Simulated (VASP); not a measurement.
# Sc2NbAl3V6N12 (P1) in VASP: single point with PBE

Aim: the single point of Sc2NbAl3V6N12 with PBE.

Everything below comes from runs of VASP 6.6.1. Logs are shortened: lines on timing, memory, paths and dates and some standing lists are left out, and cuts for length are marked.

### Step 1. The cell of the first run

The typed cell holds 24 atoms: a = 5.916 Å, b = 5.980 Å, c = 7.272 Å, α = 89.43°, β = 90.11°, γ = 119.64°.

### Step 2. Single point, PBE

The input, INCAR:

```
ALGO = Normal
EDIFF = 1E-6
ENCUT = 520
GGA = PE
ISIF = 2
ISMEAR = 0
ISYM = 0
LASPH = True
LCHARG = True
LELF = True
LREAL = Auto
LVHAR = True
LWAVE = False
NBANDS = 109
NELM = 80
PREC = Accurate
SIGMA = 0.1
```

The input, KPOINTS:

```
k-points
0
Gamma
  4 4 3
```

The input, POSCAR:

```
Sc2NbAl3V6N12
1.0
   -4.1798437974     -4.1861527405      0.0036388666
   -0.0474071734      4.2298665286      4.2263842394
   -4.2087337409      4.2186559699     -4.1676573131
N Al Sc V Nb
12 3 2 6 1
Direct
    0.1728022373      0.3462634251      0.8369174922
    0.6711340250      0.3381908029      0.8404518775
    0.4866263256      0.4896665824      0.4939249431
    0.0107417852      0.5051394998      0.4855836743
    0.3319153565      0.6518773443      0.1741829003
    0.8220580709      0.6527340829      0.1662542455
    0.1743378329      0.8288930345      0.8245156652
    0.6462403133      0.8127269952      0.8364703635
    0.4908659360      0.9934370918      0.4911691437
    0.0131858954      0.0109694307      0.4862016244
    0.3386058323      0.1876789543      0.1825221176
    0.8477162159      0.1841062547      0.1770787087
    0.6666522235      0.3299836714      0.3446722130
    0.1691533062      0.3412860911      0.3370537040
    0.3364145602      0.6683564038      0.6473729446
    0.8335823528      0.1632286319      0.6700720555
    0.8329248800      0.6690996013      0.6610128359
    0.0114301048      0.9950923474      0.0077424283
    0.3287958907      0.1613742832      0.6836110290
    0.4767739215      0.4588538669      0.9896496110
    0.0182969134      0.5405881988      0.0082163882
    0.6872689692      0.8353129883      0.3140716329
    0.1651327350      0.8497100016      0.3103499300
    0.4932982554      0.9978532812      0.0094490383
```

Potentials or basis: VASP PAW PBE potentials, release 64 (N, Al, Sc_sv, V_sv, Nb_sv).

On the command line:

```sh
$ cat potpaw_PBE.64/N/POTCAR potpaw_PBE.64/Al/POTCAR potpaw_PBE.64/Sc_sv/POTCAR potpaw_PBE.64/V_sv/POTCAR potpaw_PBE.64/Nb_sv/POTCAR > POTCAR
$ mpirun -np 1 vasp_std > vasp.out
```

OUTCAR:

```text
EDIFF = 1E-6
   ENCUT = 520
   GGA = PE
   ISIF = 2
   ISMEAR = 0
   ISYM = 0
   LASPH = True
   LREAL = Auto
   NELM = 80
   PREC = Accurate

 ion  position               nearest neighbor table
   1  0.173  0.346  0.837-  20 1.93  19 2.09  16 2.13  15 2.16  21 2.20  18 2.20
   2  0.671  0.338  0.840-  20 1.96  19 2.10  16 2.14  24 2.14  17 2.15  21 2.18
   3  0.487  0.490  0.494-  14 1.99  15 2.04  13 2.06  17 2.16  19 2.18  22 2.22
   4  0.011  0.505  0.486-  14 1.98  13 2.05  15 2.05  17 2.18  23 2.19  16 2.22
   5  0.332  0.652  0.174-  14 1.99  21 2.03  22 2.10  23 2.13  24 2.15  20 2.21
   6  0.822  0.653  0.166-  22 1.97  21 1.98  23 2.06  13 2.11  18 2.11  20 2.20
   7  0.174  0.829  0.825-  21 2.00  19 2.00  15 2.11  17 2.12  24 2.13  18 2.16
   8  0.646  0.813  0.836-  15 2.11  17 2.13  20 2.14  24 2.16  16 2.18  18 2.26
   9  0.491  0.993  0.491-  15 2.03  13 2.04  23 2.13  16 2.19  19 2.21  22 2.24
  10  0.013  0.011  0.486-  14 2.02  23 2.06  22 2.10  19 2.17  17 2.17  16 2.18
  11  0.339  0.188  0.183-  20 1.98  23 1.98  14 2.01  13 2.06  18 2.12  24 2.18
  12  0.848  0.184  0.177-  14 2.02  22 2.06  13 2.08  24 2.20  18 2.20  21 2.21
  13  0.667  0.330  0.345-   9 2.04   4 2.05   3 2.06  11 2.06  12 2.08   6 2.11  17 2.91  16 2.91
                            14 2.94  23 2.95  22 2.97  14 2.98  24 3.00  19 3.01  22 3.03  21 3.04
  14  0.169  0.341  0.337-   4 1.98   5 1.99   3 1.99  11 2.01  10 2.02  12 2.02  15 2.84  23 2.94
                            13 2.94  22 2.96  16 2.97  13 2.98  20 2.98  21 2.99  18 3.01  22 3.03
  15  0.336  0.668  0.647-   9 2.03   3 2.04   4 2.05   7 2.11   8 2.11   1 2.16  14 2.84  17 2.94
                            16 2.97  17 2.98  19 2.98  22 3.02  16 3.02  19 3.02  23 3.04  20 3.07
  16  0.834  0.163  0.670-   1 2.13   2 2.14  10 2.18   8 2.18   9 2.19   4 2.22  13 2.91  19 2.94
                            17 2.95  14 2.97  15 2.97  19 2.98  15 3.02  24 3.02  18 3.02  17 3.03
  17  0.833  0.669  0.661-   7 2.12   8 2.13   2 2.15   3 2.16  10 2.17   4 2.18  13 2.91  15 2.94
                            16 2.95  19 2.96  22 2.98  15 2.98  21 2.99  20 3.01  16 3.03  19 3.03
  18  0.011  0.995  0.008-   6 2.11  11 2.12   7 2.16   1 2.20  12 2.20   8 2.26  23 2.68  21 2.74
                            22 2.78  20 2.78  24 2.84  19 2.86  14 3.01  16 3.02  17 3.05
  19  0.329  0.161  0.684-   7 2.00   1 2.09   2 2.10  10 2.17   3 2.18   9 2.21  20 2.72  18 2.86
                            24 2.90  16 2.94  17 2.96  16 2.98  15 2.98  13 3.01  15 3.02  17 3.03
  20  0.477  0.459  0.990-   1 1.93   2 1.96  11 1.98   8 2.14   6 2.20   5 2.21  19 2.72  18 2.78
                            24 2.81  14 2.98  17 3.01  13 3.05  15 3.07
  21  0.018  0.541  0.008-   6 1.98   7 2.00   5 2.03   2 2.18   1 2.20  12 2.21  23 2.74  18 2.74
                            24 2.79  14 2.99  17 2.99  13 3.04  15 3.09  16 3.16
  22  0.687  0.835  0.314-   6 1.97  12 2.06   5 2.10  10 2.10   3 2.22   9 2.24  18 2.78  23 2.79
                            24 2.87  14 2.96  13 2.97  17 2.98  15 3.02  13 3.03  14 3.03  16 3.12
  23  0.165  0.850  0.310-  11 1.98   6 2.06  10 2.06   5 2.13   9 2.13   4 2.19  18 2.68  21 2.74
                            24 2.76  22 2.79  14 2.94  13 2.95  15 3.04  13 3.06  14 3.06  17 3.07
  24  0.493  0.998  0.009-   7 2.13   2 2.14   5 2.15   8 2.16  11 2.18  12 2.20  23 2.76  21 2.79
                            20 2.81  18 2.84  22 2.87  19 2.90  13 3.00  16 3.02  15 3.16

[... 163 lines left out ...]
  Fermi-wavevector in a.u.,A,eV,Ry     =   1.528616  2.888665 31.792280  2.336667
  Thomas-Fermi vector in A             =   2.636350
   LORBIT       =      0    0 simple, 1 ext, 2 COOP (PROOUT), +10 PAW based schemes
   GGA     = PE    functional components
   LHFCALC =     F    Hartree Fock is set to
   AEXX    =    0.0000 exact exchange contribution
   IVDW    =     0    specifies the selected vdW correction
   LEPSILON=     F    determine dielectric tensor
   LRPA    =     F    only Hartree local field effects (RPA)
 non-spin polarized calculation
 Gauss-broadening in eV      SIGMA  =   0.10
  energy-cutoff  :      520.00
  volume of cell :      223.56
 maximum number of plane-waves:      6036
 NGX is ok and might be reduce to    48
   NGX = 21   NGY = 23   NGZ = 27

 number of electron     181.9999982 magnetization

 Free energy of the ion-electron system (eV)
  ---------------------------------------------------
  ext. energy  EPLUGINS =         0.00000000
  ---------------------------------------------------
  free energy    TOTEN  =      -215.53317221 eV

  energy without entropy =     -215.47862216  energy(sigma->0) =     -215.50589719

 E-fermi :  10.7420     XC(G=0): -12.8967

 val. band max:       10.7412464693   @ k =   0.5000   0.5000   0.3333
 cond. band min:      10.7452132665   @ k =   0.2500  -0.0000   0.0000
 fundamental gap:      0.0039667973
 Fermi energy:        10.7419993158

 k-point     1 :       0.0000    0.0000    0.0000
  band No.  band energies     occupation
      1     -54.6722      2.00000
      2     -54.5641      2.00000
      3     -54.4874      2.00000
      4     -54.4590      2.00000
      5     -54.3482      2.00000
      6     -54.1927      2.00000
[... 2533 lines left out ...]
    102      12.0110      0.00000
    103      12.1746      0.00000

 [... further k-points ...]

 [bands above 103 left out]

------------------------ aborting loop because EDIFF is reached ----------------------------------------

  FORCE on cell =-STRESS in cart. coord.  units (eV):
  Direction    XX          YY          ZZ          XY          YZ          ZX
  --------------------------------------------------------------------------------------
  -------------------------------------------------------------------------------------
  Total        0.6739785      0.6233215      0.6417426      0.0225963     -0.0109092      0.0143378
  in kB        4.8300971      4.4670619      4.5990777      0.1619371     -0.0781816      0.1027524
  external PRESSURE =       4.6320789 kB  Pullay stress =       0.0000000 kB

 VOLUME and BASIS-vectors are now :
 -----------------------------------------------------------------------------
  energy-cutoff  :      520.00
  volume of cell :      223.56
      direct lattice vectors                 reciprocal lattice vectors
    -4.179843797 -4.186152740  0.003638867    -0.158605090 -0.080448328  0.078735546
    -0.047407173  4.229866529  4.226384239    -0.077969372  0.077988931  0.157681102
    -4.208733741  4.218655970 -4.167657313    -0.079206529  0.079017641 -0.079971203

 POSITION                                       TOTAL-FORCE (eV/Angst)
 -----------------------------------------------------------------------------------
     -4.26106      4.27194     -2.02391        -0.011944      0.021495      0.017900
     -6.35851      2.16661     -2.07095        -0.008057      0.015560     -0.062420
     -4.13603      2.11783      0.01278         0.049479     -0.003972     -0.009006
     -2.11254      4.14022      0.11121        -0.009087     -0.047967      0.026244
     -2.15135      2.10272      2.03036        -0.015271     -0.008373      0.003746
     -4.16674      0.02109      2.06881         0.012636     -0.006058     -0.025692
[... 16 lines left out ...]
     -2.03669      4.21215      2.29837        -0.029087     -0.006149     -0.030875
     -2.14898      2.19563      4.17973        -0.011243     -0.019107      0.004127
 -----------------------------------------------------------------------------------
    total drift:                                0.007785      0.010432     -0.003547

  FREE ENERGIE OF THE ION-ELECTRON SYSTEM (eV)
  ---------------------------------------------------
  free  energy   TOTEN  =      -215.5331722108 eV

  energy  without entropy=     -215.4786221596  energy(sigma->0) =     -215.50589719
```

It took 35 min on 1 thread of Intel Xeon Platinum 8259CL at 2.50GHz (Skylake/Cascade Lake), shared host; peak memory 0.6 GiB.

What came out:

```yaml
Free_energy: -215.5332 eV
Pressure: 0.5 GPa
Largest_force: 0.078 eV/Å
Band_gap_on_the_k_mesh: zero (bands 91 and 92 overlap by 0.35 eV)
```

Forces on the atoms (eV/Å):
```
N   -0.012  0.021  0.018
N   -0.008  0.016 -0.062
N    0.049 -0.004 -0.009
N   -0.009 -0.048  0.026
N   -0.015 -0.008  0.004
N    0.013 -0.006 -0.026
N   -0.071 -0.004  0.005
N    0.014  0.068 -0.035
N    0.021  0.003 -0.001
N    0.000 -0.019  0.044
N   -0.016 -0.004  0.014
N    0.010  0.021  0.010
Al   0.004 -0.006  0.007
Al   0.001 -0.011 -0.013
Al   0.005 -0.004  0.009
Sc   0.010 -0.011  0.008
Sc   0.005 -0.015  0.018
V    0.023  0.022  0.007
V    0.014 -0.017  0.022
V   -0.030  0.042  0.025
V    0.012 -0.043 -0.027
V    0.021  0.032 -0.017
V   -0.029 -0.006 -0.031
Nb  -0.011 -0.019  0.004
```

Caveat: the run has no spin polarisation. With open d or f shells a metallic result of PBE can be an artefact of self-interaction; +U or a hybrid may open a gap.
